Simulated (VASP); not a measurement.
# Os in VASP: notebook

Aim: see how the results for Os move with the level of theory and the settings. Levels: LDA, PBEsol. Tasks: single point.

Program: VASP 6.6.1. These are calculated values, not measurements. Logs are shortened: lines on timing, memory, paths and dates and some standing lists are left out, and cuts for length are marked.

**1. The cell of the first run**

Symmetry: P6_3/mmc, No. 194, hexagonal system. The conventional cell has a = 2.716 Å, b = 2.716 Å, c = 4.291 Å, α = 90.00°, β = 90.00°, γ = 120.00°. Within 3.5 Å of Os (site symmetry -6m2) lie 12 Os at 2.66 to 2.72 Å.

**2. Single point, LDA, non-collinear spin, zero start, spin-orbit coupling**

Input file INCAR:

```
ALGO     = Normal         # electronic algorithm
EDIFF    = 1E-6           # SCF threshold, eV
ENCUT    = 560            # plane-wave cutoff, eV
GGA_COMPAT= False        
ISIF     = 2              # what is computed and relaxed
ISMEAR   = -1             # smearing method
LASPH    = True           # aspherical terms in the spheres
LCHARG   = False          # write CHGCAR
LMAXMIX  = 4              # l up to which the mixer works
LORBIT   = 11             # projections on sites
LORBMOM  = True         
LREAL    = False          # projectors in reciprocal space
LSORBIT  = True           # spin-orbit coupling
LWAVE    = False          # write WAVECAR
MAGMOM   = 0 0 0 0 0 0    # initial moments
NBANDS   = 44             # bands
NELM     = 200            # most SCF steps
PREC     = Accurate       # precision mode
SIGMA    = 0.05           # smearing width, eV
```

Input file KPOINTS:

```
k-points
0
Gamma
  11 11 6
```

Input file POSCAR:

```
Os
1.0
    2.7157497827      0.0000000000      0.0000000000
   -1.3578748913      2.3519083021      0.0000000000
    0.0000000000      0.0000000000      4.2907078513
Os
2
Direct
    0.6666666667      0.3333333333      0.7500000000
    0.3333333333      0.6666666667      0.2500000000
```

Potentials or basis: VASP PAW LDA potentials, release 64 (Os_sv_GW).

Run with:

```console
$ cat potpaw_LDA.64/Os_sv_GW/POTCAR > POTCAR
$ mpirun -np 1 vasp_ncl > vasp.out
```

OUTCAR:

```text
EDIFF = 1E-6
   ENCUT = 560
   ISIF = 2
   ISMEAR = -1
   LASPH = True
   LORBIT = 11
   LREAL = False
   LSORBIT = True
   NELM = 200
   PREC = Accurate

 ion  position               nearest neighbor table
   1  0.667  0.333  0.750-   2 2.66   2 2.66   2 2.66   2 2.66   2 2.66   2 2.66
   2  0.333  0.667  0.250-   1 2.66   1 2.66   1 2.66   1 2.66   1 2.66   1 2.66

  LATTYP: Found a hexagonal cell.
 ALAT       =     2.7157497827
 C/A-ratio  =     1.5799348963

  Lattice vectors:

 A1 = (   2.7157497827,   0.0000000000,   0.0000000000)
 A2 = (  -1.3578748913,   2.3519083021,   0.0000000000)
 A3 = (   0.0000000000,   0.0000000000,   4.2907078513)

Analysis of symmetry for initial positions (statically):
=====================================================================
 Subroutine PRICEL returns:
 Original cell was already a primitive cell.

 Routine SETGRP: Setting up the symmetry group for a
 hexagonal supercell.

 Subroutine GETGRP returns: Found 24 space group operations
 (whereof 12 operations were pure point group operations)
 out of a pool of 24 trial point group operations.

The static configuration has the point symmetry D_3d.
 The point group associated with its full space group is D_6h.

Analysis of symmetry for dynamics (positions and initial velocities):
=====================================================================
 Subroutine PRICEL returns:
 Original cell was already a primitive cell.

 Routine SETGRP: Setting up the symmetry group for a
 hexagonal supercell.

 Subroutine GETGRP returns: Found 24 space group operations
 (whereof 12 operations were pure point group operations)
 out of a pool of 24 trial point group operations.

The dynamic configuration has the point symmetry D_3d.
 The point group associated with its full space group is D_6h.

Analysis of structural, dynamic, and magnetic symmetry:
=====================================================================
 Subroutine PRICEL returns:
 Original cell was already a primitive cell.

 Routine SETGRP: Setting up the symmetry group for a
 hexagonal supercell.

 Subroutine GETGRP returns: Found 24 space group operations
 (whereof 12 operations were pure point group operations)
 out of a pool of 24 trial point group operations.

The overall configuration has the point symmetry D_3d.
 The point group associated with its full space group is D_6h.

 Subroutine INISYM returns: Found 24 space group operations
 (whereof 12 operations are pure point group operations),
 and found     1 'primitive' translations

----------------------------------------------------------------------------------------

                                     Primitive cell

  volume of cell :      27.4056

  direct lattice vectors                    reciprocal lattice vectors
     2.715749783  0.000000000  0.000000000     0.368222436  0.212593322  0.000000000
    -1.357874891  2.351908302  0.000000000     0.000000000  0.425186645  0.000000000
     0.000000000  0.000000000  4.290707851     0.000000000  0.000000000  0.233061778

  length of vectors
     2.715749783  2.715749783  4.290707851     0.425186645  0.425186645  0.233061778

  position of ions in fractional coordinates (direct lattice)
     0.666666667  0.333333333  0.750000000
     0.333333333  0.666666667  0.250000000

  ion indices of the primitive-cell ions
   primitive index   ion index
                 1           1
                 2           2

----------------------------------------------------------------------------------------

 KPOINTS: k-points

Automatic generation of k-mesh.
 Grid dimensions read from file:
 generate k-points for:   11   11    6

 Generating k-lattice:

  Cartesian coordinates                     Fractional coordinates (reciprocal lattice)
     0.033474767  0.019326666  0.000000000     0.090909091  0.000000000  0.000000000
     0.000000000  0.038653331  0.000000000     0.000000000  0.090909091  0.000000000
     0.000000000  0.000000000  0.038843630     0.000000000  0.000000000  0.166666667

[... 68 lines left out ...]
   NUPDOWN=      -1.0000    fix difference up-down
   EMIN   =  10.00;   EMAX   =-10.00  energy-range for DOS
   EFERMI =   0.00;   METHOD = LEGACY
   ISMEAR =    -1;   SIGMA  =   0.05  broadening in eV -4-tet -1-fermi 0-gaus
   EFERMI_NEDOS =   21; number of points for ismear=-14 and -15
   IALGO  =     38    algorithm
   IMIX   =      4    mixing-type and parameters
     AMIX     =   0.40;   BMIX     =  1.00
     AMIX_MAG =   1.60;   BMIX_MAG =  1.00
  volume/ion in A,a.u.               =      13.70        92.47
  Fermi-wavevector in a.u.,A,eV,Ry     =   1.723899  3.257697 40.434167  2.971827
  Thomas-Fermi vector in A             =   2.799689
   LORBIT       =     11    0 simple, 1 ext, 2 COOP (PROOUT), +10 PAW based schemes
   GGA     = CA    functional components
   LHFCALC =     F    Hartree Fock is set to
   AEXX    =    0.0000 exact exchange contribution
   IVDW    =     0    specifies the selected vdW correction
   LEPSILON=     F    determine dielectric tensor
   LRPA    =     F    only Hartree local field effects (RPA)
  energy-cutoff  :      560.00
  volume of cell :       27.41
 maximum number of plane-waves:      1672
 NGX is ok and might be reduce to    24

 number of electron      31.9999999 magnetization       0.0000000      0.0000000      0.0000000

 number of electron      31.9999999 magnetization       0.0000000      0.0000000     -0.0000000

 number of electron      31.9999999 magnetization      -0.0000000     -0.0000000      0.0000000

 Free energy of the ion-electron system (eV)
  ---------------------------------------------------
  ext. energy  EPLUGINS =         0.00000000
  ---------------------------------------------------
  free energy    TOTEN  =       -31.38500073 eV

  energy without entropy =      -31.37186483  energy(sigma->0) =      -31.37843278

 E-fermi :  13.9496     XC(G=0): -14.9417

 val. band max:       13.8786531320   @ k =   0.1818   0.0909   0.0000
 cond. band min:      13.9579706092   @ k =   0.2727   0.0000   0.1667
 fundamental gap:      0.0793174772
 Fermi energy:        13.9496111888

 k-point     1 :       0.0000    0.0000    0.0000
  band No.  band energies     occupation
      1     -72.3209      1.00000
      2     -72.3209      1.00000
      3     -72.1907      1.00000
      4     -72.1907      1.00000
      5     -39.5072      1.00000
      6     -39.5072      1.00000
[... 1117 lines left out ...]
     43      28.9425      0.00000
     44      28.9425      0.00000

 [... further k-points ...]

------------------------ aborting loop because EDIFF is reached ----------------------------------------

  FORCE on cell =-STRESS in cart. coord.  units (eV):
  Direction    XX          YY          ZZ          XY          YZ          ZX
  --------------------------------------------------------------------------------------
  -------------------------------------------------------------------------------------
  Total        0.2893742      0.2893742      0.2825734      0.0000000      0.0000000      0.0000000
  in kB       16.9173101     16.9173101     16.5197232      0.0000000      0.0000000      0.0000000
  external PRESSURE =      16.7847811 kB  Pullay stress =       0.0000000 kB

 VOLUME and BASIS-vectors are now :
 -----------------------------------------------------------------------------
  energy-cutoff  :      560.00
  volume of cell :       27.41
      direct lattice vectors                 reciprocal lattice vectors
     2.715749783  0.000000000  0.000000000     0.368222436  0.212593322  0.000000000
    -1.357874891  2.351908302  0.000000000     0.000000000  0.425186645  0.000000000
     0.000000000  0.000000000  4.290707851     0.000000000  0.000000000  0.233061778

 POSITION                                       TOTAL-FORCE (eV/Angst)
 -----------------------------------------------------------------------------------
      1.35787      0.78397      3.21803         0.000000     -0.000000      0.000000
     -0.00000      1.56794      1.07268         0.000000      0.000000      0.000000
 -----------------------------------------------------------------------------------
    total drift:                                0.000000     -0.000000      0.000000

  FREE ENERGIE OF THE ION-ELECTRON SYSTEM (eV)
  ---------------------------------------------------
  free  energy   TOTEN  =       -31.3850007261 eV

  energy  without entropy=      -31.3718648294  energy(sigma->0) =      -31.37843278

 orbital moment (x)

 # of ion     p       d       f       tot
 ------------------------------------------------
  1        -0.000   0.000  -0.000   0.000
  2         0.000  -0.000  -0.000  -0.000
 ------------------------------------------------
           -0.000   0.000  -0.000   0.000

 orbital moment (y)

 # of ion     p       d       f       tot
 ------------------------------------------------
  1        -0.000  -0.000  -0.000  -0.000
  2         0.000  -0.000  -0.000  -0.000
 ------------------------------------------------
            0.000  -0.000  -0.000  -0.000

 orbital moment (z)

 # of ion     p       d       f       tot
 ------------------------------------------------
  1         0.000   0.000  -0.000  -0.000
  2         0.000   0.000  -0.000  -0.000
 ------------------------------------------------
            0.000   0.000  -0.000  -0.000

 Spin-Orbit-Coupling matrix elements

 Ion:    1  E_soc:     -3.7547306
 l=   1
     0.0000000    -0.5596705    -0.5596927
    -0.5596705     0.0000000    -0.5596705
    -0.5596927    -0.5596705     0.0000000
 l=   2
     0.0000000    -0.0135360     0.0000000    -0.0135360    -0.0530069
    -0.0135360     0.0000000    -0.0381788    -0.0144836    -0.0135360
     0.0000000    -0.0381788     0.0000000    -0.0381788     0.0000000
    -0.0135360    -0.0144836    -0.0381788     0.0000000    -0.0135360
    -0.0530069    -0.0135360     0.0000000    -0.0135360     0.0000000
 l=   3
     0.0000000    -0.0000226     0.0000000     0.0000000     0.0000000    -0.0000226    -0.0000628
    -0.0000226     0.0000000    -0.0000133     0.0000000    -0.0000133    -0.0000461    -0.0000076
     0.0000000    -0.0000133     0.0000000    -0.0000572    -0.0000028    -0.0000133     0.0000000
     0.0000000     0.0000000    -0.0000572     0.0000000    -0.0000572     0.0000000     0.0000000
     0.0000000    -0.0000133    -0.0000028    -0.0000572     0.0000000    -0.0000133     0.0000000
    -0.0000226    -0.0000461    -0.0000133     0.0000000    -0.0000133     0.0000000    -0.0000076
    -0.0000628    -0.0000076     0.0000000     0.0000000     0.0000000    -0.0000076     0.0000000

 Ion:    2  E_soc:     -3.7547306
 l=   1
     0.0000000    -0.5596705    -0.5596927
    -0.5596705     0.0000000    -0.5596705
    -0.5596927    -0.5596705     0.0000000
 l=   2
     0.0000000    -0.0135360     0.0000000    -0.0135360    -0.0530069
    -0.0135360     0.0000000    -0.0381788    -0.0144836    -0.0135360
     0.0000000    -0.0381788     0.0000000    -0.0381788     0.0000000
    -0.0135360    -0.0144836    -0.0381788     0.0000000    -0.0135360
    -0.0530069    -0.0135360     0.0000000    -0.0135360     0.0000000
 l=   3
     0.0000000    -0.0000226     0.0000000     0.0000000     0.0000000    -0.0000226    -0.0000628
    -0.0000226     0.0000000    -0.0000133     0.0000000    -0.0000133    -0.0000461    -0.0000076
     0.0000000    -0.0000133     0.0000000    -0.0000572    -0.0000028    -0.0000133     0.0000000
     0.0000000     0.0000000    -0.0000572     0.0000000    -0.0000572     0.0000000     0.0000000
     0.0000000    -0.0000133    -0.0000028    -0.0000572     0.0000000    -0.0000133     0.0000000
    -0.0000226    -0.0000461    -0.0000133     0.0000000    -0.0000133     0.0000000    -0.0000076
    -0.0000628    -0.0000076     0.0000000     0.0000000     0.0000000    -0.0000076     0.0000000

 total charge

# of ion       s       p       d       f       tot
--------------------------------------------------
    1        3.553   6.136   5.242   0.198  15.129
    2        3.553   6.136   5.242   0.198  15.129
--------------------------------------------------
tot          7.105  12.273  10.484   0.395  30.257

 magnetization (x)

# of ion       s       p       d       f       tot
--------------------------------------------------
    1       -0.000  -0.000   0.000   0.000   0.000
    2        0.000   0.000  -0.000   0.000  -0.000
--------------------------------------------------
tot          0.000   0.000   0.000   0.000   0.000

 magnetization (y)

# of ion       s       p       d       f       tot
--------------------------------------------------
    1       -0.000   0.000   0.000   0.000   0.000
    2        0.000   0.000   0.000   0.000   0.000
--------------------------------------------------
tot          0.000   0.000   0.000   0.000   0.000

 magnetization (z)

# of ion       s       p       d       f       tot
--------------------------------------------------
    1        0.000   0.000   0.000   0.000   0.000
    2        0.000   0.000   0.000   0.000   0.000
--------------------------------------------------
tot          0.000   0.000   0.000   0.000   0.000
```

Wall time 1.8 min (1 thread of Intel Xeon Platinum 8488C (Sapphire Rapids), shared host); peak memory 0.27 GiB.

Results:

| Quantity | Value |
| --- | --- |
| Free energy | -31.3850 eV |
| Pressure | 1.7 GPa |
| Net moment | 0.00 μB per cell |
| Valence electrons inside the program's atomic spheres | Os 15.13 |

Moments on the atoms (μB; x, y, z):
```
Os  0.00 0.00 0.00
Os  0.00 0.00 0.00
```

[end of part 1 of 2]
